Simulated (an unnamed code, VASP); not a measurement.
One calculation of Ga, two programs

INCAR

```
PREC = Accurate
ENCUT = 520
EDIFF = 1E-7
ISMEAR = 0
SIGMA = 0.1
LREAL = F
LASPH = T
NELM = 100
ALGO = Normal
ISIF = 2
LWAVE = F
LCHARG = T
GGA = PE
LELF = T
LVHAR = T
NBANDS = 26
```

Contents of KPOINTS:

```
regular mesh
0
Gamma
  6 6 4
```

POSCAR

```
Ga
1.0
    3.3879734700      0.0000000000      0.0000000000
   -1.6939867400      2.9340710900      0.0000000000
    0.0000000000      0.0000000000      5.3407417700
Ga
3
Direct
    0.6666666700      0.3333333300      0.7249647000
    0.6666666700      0.3333333300      0.2750353000
    0.0000000000      0.0000000000      0.0000000000
```

Input for the unnamed code:

```yaml
crystal:
  lattice:
    - [3.38797347, 0.0, 0.0]
    - [-1.69398674, 2.93407109, 0.0]
    - [0.0, 0.0, 5.34074177]
  atoms:
    - { symbol: Ga, position: [0.66666667, 0.33333333, 0.7249647] }
    - { symbol: Ga, position: [0.66666667, 0.33333333, 0.2750353] }
    - { symbol: Ga, position: [0.0, 0.0, 0.0] }
basis:
  ecutwfc: 420
kpoints:
  mp_grid: { grid: [6, 6, 4] }
hamiltonian:
  xc: pbe
scf:
  occupations: { method: gaussian, width: 0.1 }
  lower_state_search: "off"
output:
  forces: true
  stress: true
  eigenvalues: true
```

Alike in both runs: task single point; functional PBE; k mesh 6 × 6 × 4; occupations gaussian, width 0.1 eV; no spin polarisation.

```csv
,VASP,unnamed code
version,VASP 6.6.1,unnamed code
potentials or method,"VASP PAW PBE potentials, release 64 (Ga_d)","scalar-relativistic, plane waves, PAW"
plane-wave cutoff (eV),520,420
valence electrons in the cell,39,39
```

VASP gave:

- gap on the k mesh at the Fermi level (eV): none
- pressure (GPa): 15.9
- traceless stress, the component that is largest in VASP (GPa): 4.95
- rms of the force components (eV/Å): 0.499

**Question.** Which values does the unnamed code return?

**Answer.** gap on the k mesh at the Fermi level (eV): none; pressure (GPa): 15.9; traceless stress, the component that is largest in VASP (GPa): 4.88; rms of the force components (eV/Å): 0.493.

Atom by atom the forces differ by 0.006 eV/Å (rms over components). A gap of «none» marks a metal or a gap that the smearing closes.

How long it took:

|  | unnamed code | VASP |
| --- | --- | --- |
| wall time | 1.5 s | not given |
| run on | 1 thread | 1 core |
| processor | Intel Xeon Platinum 8559C (Emerald Rapids) | Intel Xeon Platinum 8275CL (Skylake/Cascade Lake) |
| launch command | `dft run input.yaml --threads 1 --pin off --max-ram 2560MiB --backend cpu --events-out ev --progress --plain --runs-dir out` | `mpirun -np 1 vasp_std > vasp.out` |

Each run was timed once on a shared host, so it is rough. A time includes anything else that the run computed. The unnamed code was a development build.
